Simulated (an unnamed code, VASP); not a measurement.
**One calculation of ZnS, two programs**

POSCAR

```
ZnS
1.0
   -0.0607385510      2.6907313116      2.6907313116
    2.6907313116     -0.0607385510      2.6907313116
    2.6907313116      2.6907313116     -0.0607385510
Zn S
1 1
Direct
   -0.0018929377     -0.0018929377     -0.0018929377
    0.2518929377      0.2518929377      0.2518929377
```

File INCAR.step1:

```
SYSTEM = ZnS
PREC = Accurate
ENCUT = 520
EDIFF = 1E-5
ISMEAR = 0
SIGMA = 0.01
LREAL = .FALSE.
LASPH = .TRUE.
NELM = 60
ALGO = Normal
ISIF = 2
LWAVE = .TRUE.
LCHARG = .FALSE.
GGA = PE
NBANDS = 16
```

INCAR.step2

```
SYSTEM = ZnS
PREC = Accurate
ENCUT = 520
EDIFF = 1E-6
ISMEAR = 0
SIGMA = 0.01
LREAL = .FALSE.
LASPH = .TRUE.
NELM = 60
ALGO = Normal
ISIF = 2
LWAVE = .FALSE.
LCHARG = .FALSE.
GGA = PE
LHFCALC = .TRUE.
HFSCREEN = 0.2079
PRECFOCK = Normal
ISTART = 1
NBANDS = 16
```

File KPOINTS:

```
Automatic mesh
0
G
  6 6 6
  0 0 0
```

Input for the unnamed code:

```yaml
crystal:
  lattice:
    - [-0.060738551, 2.6907313116, 2.6907313116]
    - [2.6907313116, -0.060738551, 2.6907313116]
    - [2.6907313116, 2.6907313116, -0.060738551]
  atoms:
    - { symbol: Zn, position: [-0.0018929377, -0.0018929377, -0.0018929377] }
    - { symbol: S, position: [0.2518929377, 0.2518929377, 0.2518929377] }
kpoints:
  mp_grid: { grid: [6, 6, 6] }
  band_path:
    path:
      - [0.0, 0.0, 0.0]
      - [-0.5, -0.5, 0.0]
      - [-0.375, -0.375, 0.25]
      - [-0.375, 0.0, 0.375]
      - [0.0, 0.0, 0.5]
      - [-0.5, -0.25, 0.25]
    npoints: 1
hamiltonian:
  xc: hse06
scf:
  occupations: { method: fixed }
  n_extra_bands: 4
output:
  forces: true
  stress: true
  eigenvalues: true
```

Change from the starting cell: epitaxial_111 strain +2.1%.

Alike in both runs: task single point; functional HSE06; k mesh 6 × 6 × 6; no spin polarisation.

```csv
,VASP,unnamed code
version,VASP 6.6.1,unnamed code
potentials or method,"VASP PAW PBE potentials, release 64 (Zn, S)","plane waves, PAW"
plane-wave cutoff (eV),520,420
occupations,"gaussian, width 0.01 eV",fixed
valence electrons in the cell,18,18
```

|  | VASP | unnamed code | unnamed code less VASP |
| --- | --- | --- | --- |
| gap on the k mesh at the Fermi level (eV) | 3.10 | 3.11 | +0.012 |
| pressure (GPa) | -0.7 | -0.7 | +0.02 |
| traceless stress, the component that is largest in VASP (GPa) | 1.06 | 1.06 | -0.002 |
| rms of the force components (eV/Å) | 0.005 | 0.005 | -0.0002 |

Atom by atom the forces differ by 0.000 eV/Å (rms over components). The unnamed code's warnings: stress exchange threshold loose, stress scf threshold loose.
